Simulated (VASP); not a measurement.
# LaSi3S3 (R-3m) in VASP: notebook

Runs on LaSi3S3. Level: PBE. Tasks: single point.

Program: VASP 6.6.1. These are calculated values, not measurements. Logs are shortened: lines on timing, memory, paths and dates and some standing lists are left out, and cuts for length are marked.

**1. The cell of the first run**

It takes space group R-3m (No. 166, trigonal). The conventional cell has a = 5.289 Å, b = 5.289 Å, c = 16.484 Å, α = 90.00°, β = 90.00°, γ = 120.00°. Within 4.2 Å of La (site symmetry -3m) lie 12 S at 3.14 to 4.11 Å and 6 Si at 3.14 Å. Si (site symmetry 2/m) has 4 S at 2.52 to 2.64 Å and 4 Si at 2.64 Å and 2 La at 3.14 Å within 3.3 Å. Within 3.5 Å of S (site symmetry 3m) lie 3 Si at 2.52 Å and 3 La at 3.14 Å and 4 S at 3.39 to 3.48 Å. S (site symmetry -3m) has 6 Si at 2.64 Å and 2 S at 3.48 Å within 3.5 Å.

The cell was generated, and may not be a known phase.

**2. Single point, PBE**

Contents of INCAR:

```
ALGO     = Normal         # electronic algorithm
EDIFF    = 1E-6           # SCF threshold, eV
ENCUT    = 500            # plane-wave cutoff, eV
GGA      = PE             # functional
GGA_COMPAT= False        
ISIF     = 2              # what is computed and relaxed
ISMEAR   = 0              # smearing method
LASPH    = True           # aspherical terms in the spheres
LCHARG   = False          # write CHGCAR
LMAXMIX  = 6              # l up to which the mixer works
LREAL    = False          # projectors in reciprocal space
LWAVE    = False          # write WAVECAR
NBANDS   = 30             # bands
NELM     = 200            # most SCF steps
PREC     = Accurate       # precision mode
SIGMA    = 0.1            # smearing width, eV
```

Contents of KPOINTS:

```
k-points
0
Gamma
  6 6 6
```

Contents of POSCAR:

```
LaSi3S3
1.0
    2.6445569320      1.5268356566      5.4945198218
   -2.6445569320      1.5268356566      5.4945198218
    0.0000000000     -3.0536713131      5.4945198218
La Si S
1 3 3
Direct
    0.5000000000      0.5000000000      0.5000000000
    0.5000000000      0.5000000000      0.0000000000
    0.0000000000      0.5000000000      0.5000000000
    0.5000000000      0.0000000000      0.5000000000
    0.7886173020      0.7886173020      0.7886173020
    0.2113826980      0.2113826980      0.2113826980
    0.0000000000      0.0000000000      0.0000000000
```

Potentials or basis: VASP PAW PBE potentials, release 64 (La, Si, S).

The run is started by

```console
cat potpaw_PBE.64/La/POTCAR potpaw_PBE.64/Si/POTCAR potpaw_PBE.64/S/POTCAR > POTCAR
mpirun -np 1 vasp_std > vasp.out
```

OUTCAR:

```text
EDIFF = 1E-6
   ENCUT = 500
   GGA = PE
   ISIF = 2
   ISMEAR = 0
   LASPH = True
   LREAL = False
   NELM = 200
   PREC = Accurate

 ion  position               nearest neighbor table
   1  0.500  0.500  0.500-   6 3.14   5 3.14   6 3.14   6 3.14   5 3.14   5 3.14   2 3.14   2 3.14
                             4 3.14   3 3.14   3 3.14   4 3.14
   2  0.500  0.500  0.000-   5 2.52   6 2.52   3 2.64   4 2.64   4 2.64   3 2.64   7 2.64   7 2.64
                             1 3.14   1 3.14
   3  0.000  0.500  0.500-   5 2.52   6 2.52   2 2.64   7 2.64   7 2.64   2 2.64   4 2.64   4 2.64
                             1 3.14   1 3.14
   4  0.500  0.000  0.500-   5 2.52   6 2.52   2 2.64   7 2.64   2 2.64   7 2.64   3 2.64   3 2.64
                             1 3.14   1 3.14
   5  0.789  0.789  0.789-   3 2.52   4 2.52   2 2.52   1 3.14   1 3.14   1 3.14
   6  0.211  0.211  0.211-   3 2.52   4 2.52   2 2.52   1 3.14   1 3.14   1 3.14
   7  0.000  0.000  0.000-   3 2.64   4 2.64   3 2.64   4 2.64   2 2.64   2 2.64

  LATTYP: Found a trigonal (rhomboedric) cell.
 ALAT       =     6.2860684502
 COS(alpha) =     0.6460208958

  Lattice vectors:

 A1 = (   2.6445569320,   1.5268356566,   5.4945198218)
 A2 = (  -2.6445569320,   1.5268356566,   5.4945198218)
 A3 = (   0.0000000000,  -3.0536713131,   5.4945198218)

Analysis of symmetry for initial positions (statically):
=====================================================================
 Subroutine PRICEL returns:
 Original cell was already a primitive cell.

 Routine SETGRP: Setting up the symmetry group for a
 trigonal (rhombohedral) supercell.

 Subroutine GETGRP returns: Found 12 space group operations
 (whereof 12 operations were pure point group operations)
 out of a pool of 12 trial point group operations.

The static configuration has the point symmetry D_3d.

Analysis of symmetry for dynamics (positions and initial velocities):
=====================================================================
 Subroutine PRICEL returns:
 Original cell was already a primitive cell.

 Routine SETGRP: Setting up the symmetry group for a
 trigonal (rhombohedral) supercell.

 Subroutine GETGRP returns: Found 12 space group operations
 (whereof 12 operations were pure point group operations)
 out of a pool of 12 trial point group operations.

The dynamic configuration has the point symmetry D_3d.

 Subroutine INISYM returns: Found 12 space group operations
 (whereof 12 operations are pure point group operations),
 and found     1 'primitive' translations

----------------------------------------------------------------------------------------

                                     Primitive cell

  volume of cell :     133.1148

  direct lattice vectors                    reciprocal lattice vectors
     2.644556932  1.526835657  5.494519822     0.189067588  0.109158223  0.060666508
    -2.644556932  1.526835657  5.494519822    -0.189067588  0.109158223  0.060666508
     0.000000000 -3.053671313  5.494519822     0.000000000 -0.218316445  0.060666508

  length of vectors
     6.286068450  6.286068450  6.286068450     0.226588825  0.226588825  0.226588825

  position of ions in fractional coordinates (direct lattice)
     0.500000000  0.500000000  0.500000000
     0.500000000  0.500000000  0.000000000
     0.000000000  0.500000000  0.500000000
     0.500000000  0.000000000  0.500000000
     0.788617302  0.788617302  0.788617302
     0.211382698  0.211382698  0.211382698
     0.000000000  0.000000000  0.000000000

  ion indices of the primitive-cell ions
   primitive index   ion index
                 1           1
                 2           2
                 3           3
                 4           4
                 5           5
                 6           6
                 7           7

----------------------------------------------------------------------------------------

 KPOINTS: k-points

Automatic generation of k-mesh.
 Grid dimensions read from file:
 generate k-points for:    6    6    6

 Generating k-lattice:

  Cartesian coordinates                     Fractional coordinates (reciprocal lattice)
     0.031511265  0.018193037  0.010111085     0.166666667  0.000000000  0.000000000
    -0.031511265  0.018193037  0.010111085     0.000000000  0.166666667  0.000000000
     0.000000000 -0.036386074  0.010111085    -0.000000000 -0.000000000  0.166666667

  Length of vectors
     0.037764804  0.037764804  0.037764804

  Shift w.r.t. Gamma in fractional coordinates (k-lattice)
     0.000000000  0.000000000  0.000000000

 Subroutine IBZKPT returns following result:
 ===========================================

 Found     32 irreducible k-points:

 Following reciprocal coordinates:
            Coordinates               Weight
  0.000000  0.000000  0.000000      1.000000
  0.166667  0.000000  0.000000      6.000000
  0.333333  0.000000  0.000000      6.000000
  0.500000 -0.000000  0.000000      3.000000
  0.166667  0.166667  0.000000      6.000000
  0.333333  0.166667 -0.000000     12.000000
[... 16 lines left out ...]
  0.500000  0.500000  0.166667      6.000000
 -0.333333  0.500000  0.166667     12.000000
 [... further k-points ...]
   k-points           NKPTS =     32   k-points in BZ     NKDIM =     32   number of bands    NBANDS=     30
   number of dos      NEDOS =    301   number of ions     NIONS =      7
   total plane-waves  NPLWV = 110592
   dimension x,y,z NGX =    48 NGY =   48 NGZ =   48
   dimension x,y,z NGXF=    96 NGYF=   96 NGZF=   96
   ions per type =               1   3   3
   NGX,Y,Z   is equivalent  to a cutoff of  12.69, 12.69, 12.69 a.u.
   NGXF,Y,Z  is equivalent  to a cutoff of  25.39, 25.39, 25.39 a.u.
 SYSTEM =  unknown system
   PREC   = accura    normal or accurate (medium, high low for compatibility)
   ISTART =      0    job   : 0-new  1-cont  2-samecut
   ICHARG =      2    charge: 1-file 2-atom 10-const
   ISPIN  =      1    spin polarized calculation?
   LNONCOLLINEAR =      F non collinear calculations
   LSORBIT =      F    spin-orbit coupling
   LASPH  =      T    aspherical Exc in radial PAW
   ENCUT  =  500.0 eV  36.75 Ry    6.06 a.u.  11.46 11.46 11.46*2*pi/ulx,y,z
   NELM   =    200;   NELMIN=  2; NELMDL= -5     # of ELM steps
   EDIFF  = 0.1E-05   stopping-criterion for ELM
   LREAL  =      F    real-space projection
   EDIFFG = 0.1E-04   stopping-criterion for IOM
   NSW    =      0    number of steps for IOM
   IBRION =     -1    ionic relax: 0-MD 1-quasi-New 2-CG
   NFREE  =      0    steps in history (QN), initial steepest desc. (CG)
   ISIF   =      2    stress and relaxation
   ISYM   =      2    0-nonsym 1-usesym 2-fastsym
   POTIM  = 0.5000    time-step for ionic-motion
   TEBEG  =    0.0;   TEEND  =   0.0 temperature during run
   PSTRESS=    0.0 pullay stress
   NELECT =      41.0000    total number of electrons
   NUPDOWN=      -1.0000    fix difference up-down
   EMIN   =  10.00;   EMAX   =-10.00  energy-range for DOS
   EFERMI =   0.00;   METHOD = LEGACY
   ISMEAR =     0;   SIGMA  =   0.10  broadening in eV -4-tet -1-fermi 0-gaus
   EFERMI_NEDOS =   21; number of points for ismear=-14 and -15
   IALGO  =     38    algorithm
   IMIX   =      4    mixing-type and parameters
     AMIX     =   0.40;   BMIX     =  1.00
     AMIX_MAG =   1.60;   BMIX_MAG =  1.00
  volume/ion in A,a.u.               =      19.02       128.33
  Fermi-wavevector in a.u.,A,eV,Ry     =   1.105590  2.089262 16.630795  1.222329
  Thomas-Fermi vector in A             =   2.242079
   LORBIT       =      0    0 simple, 1 ext, 2 COOP (PROOUT), +10 PAW based schemes
   GGA     = PE    functional components
   LHFCALC =     F    Hartree Fock is set to
   AEXX    =    0.0000 exact exchange contribution
   IVDW    =     0    specifies the selected vdW correction
   LEPSILON=     F    determine dielectric tensor
   LRPA    =     F    only Hartree local field effects (RPA)
 non-spin polarized calculation
 Gauss-broadening in eV      SIGMA  =   0.10
  energy-cutoff  :      500.00
  volume of cell :      133.11
 maximum number of plane-waves:      3411
 NGX is ok and might be reduce to    48

 number of electron      41.0000000 magnetization

 Free energy of the ion-electron system (eV)
  ---------------------------------------------------
  ext. energy  EPLUGINS =         0.00000000
  ---------------------------------------------------
  free energy    TOTEN  =       -35.85605531 eV

  energy without entropy =      -35.84060958  energy(sigma->0) =      -35.84833245

 E-fermi :   8.2509     XC(G=0): -10.3447

 val. band max:        8.2476761178   @ k =   0.5000   0.1667   0.0000
 cond. band min:       8.2753803072   @ k =  -0.1667   0.3333   0.1667
 fundamental gap:      0.0277041894
 Fermi energy:         8.2508969591

 k-point     1 :       0.0000    0.0000    0.0000
  band No.  band energies     occupation
      1     -24.7856      2.00000
      2      -8.7228      2.00000
      3      -8.5837      2.00000
      4      -8.5837      2.00000
      5      -6.9836      2.00000
      6      -5.0078      2.00000
[... 22 lines left out ...]
     29      10.2253      0.00000
     30      10.7555      0.00000

 k-point     2 :       0.1667    0.0000    0.0000
  band No.  band energies     occupation
      1     -24.7849      2.00000
      2      -8.7226      2.00000
      3      -8.6634      2.00000
      4      -8.5891      2.00000
      5      -6.7688      2.00000
      6      -5.1191      2.00000
[... 22 lines left out ...]
     29      10.3277      0.00000
     30      10.4342      0.00000

 k-point     3 :       0.3333    0.0000    0.0000
  band No.  band energies     occupation
      1     -24.7835      2.00000
      2      -8.7943      2.00000
      3      -8.7156      2.00000
      4      -8.5996      2.00000
      5      -6.2917      2.00000
      6      -5.3575      2.00000
[... 682 lines left out ...]
     29      10.2766      0.00000
     30      10.3631      0.00000

 k-point    24 :      -0.3333    0.5000    0.1667
  band No.  band energies     occupation
      1     -24.7826      2.00000
      2      -8.8203      2.00000
      3      -8.7407      2.00000
      4      -8.6504      2.00000
      5      -5.7847      2.00000
      6      -5.4235      2.00000
[... 22 lines left out ...]
     29      10.3189      0.00000
     30      10.3688      0.00000

 [... further k-points ...]
[... 5 lines left out ...]
  --------------------------------------------------------------------------------------
  -------------------------------------------------------------------------------------
  Total       -0.0215758     -0.0215758      4.4576888      0.0000000      0.0000000     -0.0000000
  in kB       -0.2596873     -0.2596873     53.6530139      0.0000000      0.0000000     -0.0000000
  external PRESSURE =      17.7112131 kB  Pullay stress =       0.0000000 kB

 VOLUME and BASIS-vectors are now :
 -----------------------------------------------------------------------------
  energy-cutoff  :      500.00
  volume of cell :      133.11
      direct lattice vectors                 reciprocal lattice vectors
     2.644556932  1.526835657  5.494519822     0.189067588  0.109158223  0.060666508
    -2.644556932  1.526835657  5.494519822    -0.189067588  0.109158223  0.060666508
     0.000000000 -3.053671313  5.494519822     0.000000000 -0.218316445  0.060666508

 POSITION                                       TOTAL-FORCE (eV/Angst)
 -----------------------------------------------------------------------------------
      0.00000      0.00000      8.24178         0.000000      0.000000     -0.000000
      0.00000      1.52684      5.49452         0.000000     -0.000000     -0.000000
     -1.32228     -0.76342      5.49452        -0.000000      0.000000     -0.000000
      1.32228     -0.76342      5.49452         0.000000      0.000000     -0.000000
      0.00000      0.00000     12.99922        -0.000000     -0.000000     -0.019659
      0.00000      0.00000      3.48434        -0.000000      0.000000      0.019659
      0.00000      0.00000      0.00000        -0.000000      0.000000     -0.000000
 -----------------------------------------------------------------------------------
    total drift:                                0.000000      0.000000     -0.000000

  FREE ENERGIE OF THE ION-ELECTRON SYSTEM (eV)
  ---------------------------------------------------
  free  energy   TOTEN  =       -35.8560553122 eV

  energy  without entropy=      -35.8406095826  energy(sigma->0) =      -35.84833245
```

Run time: 3.1 min. Hardware: 1 thread of Intel Xeon 8481C, shared host; peak memory 0.39 GiB.

What came out:

```yaml
Free_energy: -35.8561 eV
Pressure: 1.8 GPa
Largest_force: 0.020 eV/Å
Band_gap_on_the_k_mesh: zero (an odd number of electrons rules out a gap without spin polarisation)
```

Forces in eV/Å, atoms in the order of the input:
```
La   0.000  0.000  0.000
Si   0.000  0.000  0.000
Si   0.000  0.000  0.000
Si   0.000  0.000  0.000
S    0.000  0.000 -0.020
S    0.000  0.000  0.020
S    0.000  0.000  0.000
```

Levels at points of the mesh, in eV from the Fermi level:
| k point | band 17 | band 18 | band 19 | band 20 | band 21 | band 22 | band 23 | band 24 | band 25 | band 26 |
| --- | --- | --- | --- | --- | --- | --- | --- | --- | --- | --- |
| (0.00, 0.00, 0.00) | -3.28 | -3.28 | -2.71 | -0.98 | 1.33 | 1.33 | 1.86 | 1.86 | 1.87 | 1.89 |
| (0.50, 0.00, 0.00) | -2.57 | -1.58 | -0.92 | -0.43 | -0.38 | 0.29 | 1.16 | 1.21 | 1.74 | 1.78 |
| (0.50, 0.50, 0.00) | -2.20 | -2.17 | -1.66 | -1.48 | -1.02 | 0.61 | 1.08 | 1.22 | 1.80 | 1.82 |
| (0.50, 0.50, 0.50) | -2.50 | -2.16 | -1.27 | -1.27 | -0.02 | -0.02 | 1.86 | 1.86 | 1.88 | 1.91 |

Caveat: the stress differs along the axes, from -0 to 5 GPa; spin-orbit coupling is left out, which moves the levels of the heavy elements; an odd number of electrons without spin polarisation forces a metal; a magnetic or distorted state may lie lower.

(Continued in part 2 of 2.)

The gap in the log of VASP goes by the Fermi energy; the results here count the filled bands.